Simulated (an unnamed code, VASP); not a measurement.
Two plane-wave programs on Si17H2Cl6

```
Si Cl H
1.0
     7.66719    0.00000    0.00000
    -3.83359    6.63998    0.00000
     0.00000    0.00000   26.77885
Si Cl H
17 6 2
Direct
  0.66667 0.33333 0.37621
  0.66667 0.83333 0.37621
  0.16667 0.33333 0.37621
  0.16667 0.83333 0.37621
  0.50000 0.50000 0.40543
  0.50000 0.00000 0.40543
  0.00000 0.50000 0.40543
  0.00000 0.00000 0.40543
  0.00839 0.48986 0.49310
  0.97984 0.00927 0.49605
  0.47642 0.50888 0.49367
  0.49798 0.97580 0.49274
  0.82626 0.65734 0.50359
  0.81479 0.17037 0.53239
  0.32056 0.66498 0.53773
  0.33058 0.15759 0.50215
  0.60110 0.28960 0.62112
  0.66210 0.33274 0.29877
  0.66820 0.83430 0.29882
  0.16445 0.32940 0.29887
  0.16088 0.83389 0.29874
  0.37109 0.28414 0.66260
  0.81746 0.59385 0.61106
  0.68943 0.19315 0.65171
  0.49800 0.20361 0.57159
```

Alike in both runs: task single point; functional PBE; dispersion D3(BJ); k mesh 3 × 3 × 1; occupations gaussian, width 0.05 eV; no spin polarisation.

```csv
,VASP,unnamed code
version,VASP 6.6.1,unnamed code
potentials or method,"VASP PAW PBE potentials, release 64 (Si, Cl, H)","scalar-relativistic, plane waves, PAW"
plane-wave cutoff (eV),520,420
valence electrons in the cell,112,112
```

The unnamed code gave:

* gap on the k mesh at the Fermi level (eV): 0.05
* least direct gap on the mesh (eV): 0.05
* rms of the force components (eV/Å): 0.058

Question: Estimate VASP's values.

Answer: gap on the k mesh at the Fermi level (eV): 0.05; least direct gap on the mesh (eV): 0.05; rms of the force components (eV/Å): 0.063.

The unnamed code's warnings: dispersion switch in reach.

Cost of the runs:

- unnamed code: 15 s of wall time on 4 threads of an Intel Xeon Platinum 8259CL (Skylake/Cascade Lake), started by `dft run input.yaml --threads 4 --pin off --max-ram 10240MiB --backend cpu --events-out ev --progress --plain --runs-dir out`.

Each time is that of a single run on a shared host, so it is rough. A time includes anything else that the run computed. The unnamed code was a development build. These times show the scale of the cost.
